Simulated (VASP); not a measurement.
# Be16H (a cell with a defect) in VASP: single point with LDA

Aim: the single point of Be16H (a cell with a defect) with LDA.

Program: VASP 6.6.1. These are calculated values, not measurements. Logs are shortened: lines on timing, memory, paths and dates and some standing lists are left out, and cuts for length are marked.

**1. The cell of the first run**

The cell holds a defect, 17 atoms: a = 4.580 Å, b = 3.966 Å, c = 7.177 Å, α = 90.00°, β = 90.00°, γ = 90.00°.

**2. Single point, LDA**

INCAR

```
SYSTEM = Be16H
PREC = Accurate
ENCUT = 520
EDIFF = 1E-6
ISMEAR = 0
SIGMA = 0.15
LREAL = Auto
LASPH = .TRUE.
NELM = 100
ALGO = Normal
ISIF = 2
LWAVE = .FALSE.
LCHARG = .FALSE.
GGA = CA
NBANDS = 30
```

KPOINTS

```
regular mesh
0
G
  5 6 4
  0 0 0
```

POSCAR

```
Be16H
1.0
   -2.2900000000     -3.9663960000      0.0000000000
    3.4350000000     -1.9831980000      0.0000000000
    0.0000000000      0.0000000000      7.1768600000
Be H
16 1
Direct
    0.7459930351      0.5057327658      0.0003824792
    0.4951009726      0.3404932248      0.2463421329
    0.7676492733      0.5331676378      0.4938740619
    0.4861519152      0.3455070992      0.7624307845
    0.4929622897      0.0028924726      0.0000784466
    0.2439256042      0.8381419603      0.2497014014
    0.4887071784     -0.0254458695      0.4952416516
    0.2424781873      0.8357438279      0.7508905009
    0.2400722166      0.5100370818      0.0043981630
   -0.0022958813      0.3408894998      0.2501403121
    0.2361742149      0.5067560268      0.5012118113
    0.0032206918      0.3409934161      0.7543102415
   -0.0047889335      0.0080434766      0.0004259523
    0.7469423179      0.8439187505      0.2480122226
    0.0050225504      0.0137195460      0.4992077315
    0.7502848020      0.8359933615      0.7533839311
    0.6147125123      0.2630991712      0.5850554421
```

Potentials or basis: VASP PAW LDA potentials, release 64 (Be, H).

Run with:

```bash
$ cat potpaw_LDA.64/Be/POTCAR potpaw_LDA.64/H/POTCAR > POTCAR
$ mpirun -np 1 vasp_std > vasp.out
```

OUTCAR:

```text
SYSTEM = Be16H
   PREC = Accurate
   ENCUT = 520
   EDIFF = 1E-6
   ISMEAR = 0
   LREAL = Auto
   LASPH = .TRUE.
   NELM = 100
   ISIF = 2
   GGA = CA

 ion  position               nearest neighbor table
   1  0.746  0.506  0.000-   4 2.18  16 2.20   2 2.21  12 2.22  14 2.23  10 2.23   9 2.26  13 2.28
                             5 2.29  13 2.30   5 2.31   9 2.32
   2  0.495  0.340  0.246-   9 2.20   1 2.21   5 2.22  11 2.28  10 2.28  14 2.28   6 2.28   6 2.30
                             3 2.30   7 2.30  10 2.30  14 2.31
   3  0.768  0.533  0.494-  17 1.44  11 2.15  14 2.15   7 2.17  10 2.18  15 2.19  16 2.22  12 2.29
                             2 2.30  15 2.33
   4  0.486  0.346  0.762-  17 1.44   9 2.17   1 2.18   5 2.18  12 2.21   8 2.24  11 2.29  16 2.29
                             8 2.31  16 2.36  12 2.37
   5  0.493  0.003  0.000-   4 2.18   2 2.22  14 2.22   6 2.22   8 2.23  16 2.23   9 2.27  13 2.28
                             1 2.29  13 2.30   1 2.31   9 2.32
   6  0.244  0.838  0.250-   7 2.16   9 2.19  15 2.21   5 2.22  13 2.23  11 2.23  10 2.27  14 2.28
                             2 2.28  10 2.29   2 2.30  14 2.30
   7  0.489  0.975  0.495-  17 1.43   6 2.16   3 2.17  11 2.19  14 2.19  15 2.22   8 2.22  16 2.27
                             2 2.30  15 2.37
   8  0.242  0.836  0.751-  11 2.22   7 2.22  15 2.22   5 2.23  13 2.23   9 2.23   4 2.24  12 2.25
                            16 2.25  12 2.28   4 2.31  16 2.33
   9  0.240  0.510  0.004-   4 2.17  10 2.19   6 2.19   2 2.20  12 2.20   8 2.23   1 2.26  13 2.27
                             5 2.27  13 2.29   1 2.32   5 2.32
  10  0.998  0.341  0.250-   3 2.18   9 2.19  11 2.21  15 2.21  13 2.23   1 2.23   6 2.27   2 2.28
                            14 2.28   6 2.29   2 2.30  14 2.30
  11  0.236  0.507  0.501-   3 2.15   7 2.19  12 2.21  10 2.21   8 2.22  15 2.22   6 2.23  15 2.27
                             2 2.28   4 2.29
  12  0.003  0.341  0.754-   9 2.20  13 2.21  11 2.21   4 2.21   1 2.22  15 2.24   8 2.25  16 2.28
                             8 2.28   3 2.29  16 2.31   4 2.37
  13  0.995  0.008  0.000-  12 2.21  16 2.21  14 2.21   6 2.23  10 2.23   8 2.23   9 2.27   5 2.28
                             1 2.28   9 2.29   1 2.30   5 2.30
  14  0.747  0.844  0.248-   3 2.15   7 2.19  13 2.21   5 2.22   1 2.23  15 2.26   6 2.28  10 2.28
                             2 2.28  10 2.30   6 2.30   2 2.31
  15  0.005  0.014  0.499-   3 2.19  10 2.21   6 2.21   7 2.22   8 2.22  11 2.22  12 2.24  14 2.26
                            11 2.27  16 2.28   3 2.33   7 2.37
  16  0.750  0.836  0.753-   1 2.20  13 2.21   3 2.22   5 2.23   8 2.25   7 2.27  15 2.28  12 2.28
                             4 2.29  12 2.31   8 2.33   4 2.36
  17  0.615  0.263  0.585-   7 1.43   3 1.44   4 1.44

  LATTYP: Found a simple orthorhombic cell.
 ALAT       =     3.9663962620
 B/A-ratio  =     1.1547004875
 C/A-ratio  =     1.8094157835

  Lattice vectors:

 A1 = (  -3.4350000000,   1.9831980000,   0.0000000000)
 A2 = (  -2.2900000000,  -3.9663960000,   0.0000000000)
 A3 = (   0.0000000000,   0.0000000000,   7.1768600000)

Analysis of symmetry for initial positions (statically):
=====================================================================
 Subroutine PRICEL returns:
 Original cell was already a primitive cell.

 Routine SETGRP: Setting up the symmetry group for a
 simple orthorhombic supercell.

 Subroutine GETGRP returns: Found  1 space group operations
 (whereof  1 operations were pure point group operations)
 out of a pool of  8 trial point group operations.

The static configuration has the point symmetry C_1 .

Analysis of symmetry for dynamics (positions and initial velocities):
=====================================================================
 Subroutine PRICEL returns:
 Original cell was already a primitive cell.

 Routine SETGRP: Setting up the symmetry group for a
 simple orthorhombic supercell.

 Subroutine GETGRP returns: Found  1 space group operations
 (whereof  1 operations were pure point group operations)
 out of a pool of  8 trial point group operations.

The dynamic configuration has the point symmetry C_1 .

 Subroutine INISYM returns: Found  1 space group operations
 (whereof  1 operations are pure point group operations),
 and found     1 'primitive' translations

----------------------------------------------------------------------------------------

                                     Primitive cell

  volume of cell :     130.3755

  direct lattice vectors                    reciprocal lattice vectors
    -2.290000000 -3.966396000  0.000000000    -0.109170306 -0.189088533  0.000000000
     3.435000000 -1.983198000  0.000000000     0.218340611 -0.126059022  0.000000000
     0.000000000  0.000000000  7.176860000     0.000000000  0.000000000  0.139336702

  length of vectors
     4.579999697  3.966396262  7.176860000     0.218340626  0.252118027  0.139336702

  position of ions in fractional coordinates (direct lattice)
     0.745993035  0.505732766  0.000382479
     0.495100973  0.340493225  0.246342133
     0.767649273  0.533167638  0.493874062
     0.486151915  0.345507099  0.762430784
     0.492962290  0.002892473  0.000078447
     0.243925604  0.838141960  0.249701401
[... 9 lines left out ...]
     0.750284802  0.835993362  0.753383931
     0.614712512  0.263099171  0.585055442

  ion indices of the primitive-cell ions
   primitive index   ion index
                 1           1
                 2           2
                 3           3
                 4           4
                 5           5
                 6           6
[... 9 lines left out ...]
                16          16
                17          17

----------------------------------------------------------------------------------------

 KPOINTS: regular mesh

Automatic generation of k-mesh.
 Grid dimensions read from file:
 generate k-points for:    5    6    4

 Generating k-lattice:

  Cartesian coordinates                     Fractional coordinates (reciprocal lattice)
    -0.021834061 -0.037817707  0.000000000     0.200000000  0.000000000  0.000000000
     0.036390102 -0.021009837  0.000000000    -0.000000000  0.166666667  0.000000000
     0.000000000  0.000000000  0.034834175     0.000000000  0.000000000  0.250000000

  Length of vectors
     0.043668125  0.042019671  0.034834175

  Shift w.r.t. Gamma in fractional coordinates (k-lattice)
     0.000000000  0.000000000  0.000000000

 Subroutine IBZKPT returns following result:
 ===========================================

 Found     62 irreducible k-points:

 Following reciprocal coordinates:
            Coordinates               Weight
  0.000000  0.000000  0.000000      1.000000
  0.200000  0.000000  0.000000      2.000000
  0.400000  0.000000  0.000000      2.000000
  0.000000  0.166667  0.000000      2.000000
  0.200000  0.166667  0.000000      2.000000
 -0.200000  0.166667  0.000000      2.000000
[... 16 lines left out ...]
  0.000000  0.166667 -0.250000      2.000000
  0.200000  0.166667  0.250000      2.000000
 [... further k-points ...]
   k-points           NKPTS =     62   k-points in BZ     NKDIM =     62   number of bands    NBANDS=     30
   number of dos      NEDOS =    301   number of ions     NIONS =     17
   total plane-waves  NPLWV =  58320
   dimension x,y,z NGX =    36 NGY =   30 NGZ =   54
   dimension x,y,z NGXF=    72 NGYF=   60 NGZF=  108
   ions per type =              16   1
   NGX,Y,Z   is equivalent  to a cutoff of  13.07, 12.57, 12.51 a.u.
   NGXF,Y,Z  is equivalent  to a cutoff of  26.13, 25.15, 25.02 a.u.
 SYSTEM =  Be16H
   PREC   = accura    normal or accurate (medium, high low for compatibility)
   ISTART =      0    job   : 0-new  1-cont  2-samecut
   ICHARG =      2    charge: 1-file 2-atom 10-const
   ISPIN  =      1    spin polarized calculation?
   LNONCOLLINEAR =      F non collinear calculations
   LSORBIT =      F    spin-orbit coupling
   LASPH  =      T    aspherical Exc in radial PAW
   ENCUT  =  520.0 eV  38.22 Ry    6.18 a.u.   8.52  7.37 13.34*2*pi/ulx,y,z
   NELM   =    100;   NELMIN=  2; NELMDL= -5     # of ELM steps
   EDIFF  = 0.1E-05   stopping-criterion for ELM
   LREAL  =      T    real-space projection
   EDIFFG = 0.1E-04   stopping-criterion for IOM
   NSW    =      0    number of steps for IOM
   IBRION =     -1    ionic relax: 0-MD 1-quasi-New 2-CG
   NFREE  =      0    steps in history (QN), initial steepest desc. (CG)
   ISIF   =      2    stress and relaxation
   ISYM   =      2    0-nonsym 1-usesym 2-fastsym
   POTIM  = 0.5000    time-step for ionic-motion
   TEBEG  =    0.0;   TEEND  =   0.0 temperature during run
   PSTRESS=    0.0 pullay stress
   NELECT =      33.0000    total number of electrons
   NUPDOWN=      -1.0000    fix difference up-down
   EMIN   =  10.00;   EMAX   =-10.00  energy-range for DOS
   EFERMI =   0.00;   METHOD = LEGACY
   ISMEAR =     0;   SIGMA  =   0.15  broadening in eV -4-tet -1-fermi 0-gaus
   EFERMI_NEDOS =   21; number of points for ismear=-14 and -15
   IALGO  =     38    algorithm
   IMIX   =      4    mixing-type and parameters
     AMIX     =   0.40;   BMIX     =  1.00
     AMIX_MAG =   1.60;   BMIX_MAG =  1.00
  volume/ion in A,a.u.               =       7.67        51.75
  Fermi-wavevector in a.u.,A,eV,Ry     =   1.035573  1.956950 14.591049  1.072412
  Thomas-Fermi vector in A             =   2.169923
   LORBIT       =      0    0 simple, 1 ext, 2 COOP (PROOUT), +10 PAW based schemes
   GGA     = CA    functional components
   LHFCALC =     F    Hartree Fock is set to
   AEXX    =    0.0000 exact exchange contribution
   IVDW    =     0    specifies the selected vdW correction
   LEPSILON=     F    determine dielectric tensor
   LRPA    =     F    only Hartree local field effects (RPA)
 non-spin polarized calculation
 Gauss-broadening in eV      SIGMA  =   0.15
  energy-cutoff  :      520.00
  volume of cell :      130.38
 maximum number of plane-waves:      3532
 NGX is ok and might be reduce to    36

 number of electron      33.0000000 magnetization

 Free energy of the ion-electron system (eV)
  ---------------------------------------------------
  ext. energy  EPLUGINS =         0.00000000
  ---------------------------------------------------
  free energy    TOTEN  =       -68.79752094 eV

  energy without entropy =      -68.77514488  energy(sigma->0) =      -68.78633291

 E-fermi :   7.1090     XC(G=0): -10.5990

 val. band max:        7.1030662442   @ k =   0.4000   0.1667   0.5000
 cond. band min:       7.1242749744   @ k =   0.4000   0.3333   0.0000
 fundamental gap:      0.0212087303
 Fermi energy:         7.1090143258

 k-point     1 :       0.0000    0.0000    0.0000
  band No.  band energies     occupation
      1      -5.1263      2.00000
      2      -3.0922      2.00000
      3      -2.3388      2.00000
      4      -0.2776      2.00000
      5       0.7813      2.00000
      6       1.2797      2.00000
[... 20 lines left out ...]
     27      10.0669      0.00000
     28      10.1276      0.00000

 k-point     2 :       0.2000    0.0000    0.0000
  band No.  band energies     occupation
      1      -4.9513      2.00000
      2      -2.9580      2.00000
      3      -2.1264      2.00000
      4      -1.3650      2.00000
      5       0.2801      2.00000
      6       0.9924      2.00000
[... 674 lines left out ...]
 k-point    24 :       0.2000    0.1667    0.2500
  band No.  band energies     occupation
      1      -4.7262      2.00000
      2      -3.1938      2.00000
      3      -1.6281      2.00000
      4      -0.7720      2.00000
      5      -0.0228      2.00000
      6       0.4314      2.00000
[... 20 lines left out ...]
     27      11.6722      0.00000
     28      11.9068      0.00000

 [... further k-points ...]

 [bands above 28 left out]

------------------------ aborting loop because EDIFF is reached ----------------------------------------

  FORCE on cell =-STRESS in cart. coord.  units (eV):
  Direction    XX          YY          ZZ          XY          YZ          ZX
  --------------------------------------------------------------------------------------
  -------------------------------------------------------------------------------------
  Total       -3.2460390     -2.4436623     -4.5767606      0.1141516      0.0346782     -0.0919299
  in kB      -39.8903904    -30.0300290    -56.2435532      1.4028028      0.4261585     -1.1297209
  external PRESSURE =     -42.0546575 kB  Pullay stress =       0.0000000 kB

 VOLUME and BASIS-vectors are now :
 -----------------------------------------------------------------------------
  energy-cutoff  :      520.00
  volume of cell :      130.38
      direct lattice vectors                 reciprocal lattice vectors
    -2.290000000 -3.966396000  0.000000000    -0.109170306 -0.189088533  0.000000000
     3.435000000 -1.983198000  0.000000000     0.218340611 -0.126059022  0.000000000
     0.000000000  0.000000000  7.176860000     0.000000000  0.000000000  0.139336702

 POSITION                                       TOTAL-FORCE (eV/Angst)
 -----------------------------------------------------------------------------------
      0.02887     -3.96187      0.00274        -0.004192     -0.010992      0.006517
      0.03581     -2.63903      1.76796         0.001220      0.001473     -0.001857
      0.07351     -4.10218      3.54446        -0.005789      0.022054      0.027227
      0.07353     -2.61348      5.47186         0.000619     -0.035661     -0.022938
     -1.11895     -1.96102      0.00056         0.003026     -0.015395     -0.006627
      2.32043     -2.62971      1.79207         0.007525     -0.001409      0.000496
[... 9 lines left out ...]
      1.15349     -4.63387      5.40693        -0.014190     -0.013564      0.007162
     -0.50395     -2.95997      4.19886         0.023720      0.050333     -0.064319
 -----------------------------------------------------------------------------------
    total drift:                                0.001622     -0.002587      0.000132

  FREE ENERGIE OF THE ION-ELECTRON SYSTEM (eV)
  ---------------------------------------------------
  free  energy   TOTEN  =       -68.7975209351 eV

  energy  without entropy=      -68.7751448827  energy(sigma->0) =      -68.78633291
```

It took 5.6 min on 1 thread of Intel Xeon Platinum 8559C (Emerald Rapids), shared host; peak memory 0.28 GiB.

What came out:

| Quantity | Value |
| --- | --- |
| Free energy | -68.7975 eV |
| Pressure | -4.2 GPa |
| Largest force | 0.085 eV/Å |
| Band gap on the k mesh | zero (an odd number of electrons rules out a gap without spin polarisation) |

Forces on the atoms (eV/Å):
```
Be  -0.004 -0.011  0.007
Be   0.001  0.001 -0.002
Be  -0.006  0.022  0.027
Be   0.001 -0.036 -0.023
Be   0.003 -0.015 -0.007
Be   0.008 -0.001  0.000
Be  -0.023  0.027 -0.013
Be  -0.001 -0.013  0.004
Be  -0.006 -0.017 -0.001
Be   0.003  0.002  0.009
Be   0.023  0.014  0.000
Be  -0.010 -0.013  0.016
Be  -0.006 -0.005  0.016
Be  -0.006  0.006  0.009
Be   0.013  0.001  0.013
Be  -0.014 -0.014  0.007
H    0.024  0.050 -0.064
```

Levels at points of the mesh, in eV from the Fermi level:
```tsv
k point	band 14	band 15	band 16	band 17	band 18	band 19
(0.00, 0.00, 0.00)	-3.64	-0.38	0.09	0.40	0.63	0.76
(0.00, 0.50, 0.00)	-3.63	-2.72	-2.62	-0.20	0.65	0.75
(0.00, 0.00, 0.50)	-2.17	-2.02	-1.98	0.36	1.36	1.61
(0.00, 0.50, 0.50)	-3.77	-3.58	-3.54	0.51	1.52	1.78
```

The gap in the log of VASP goes by the Fermi energy; the results here count the filled bands.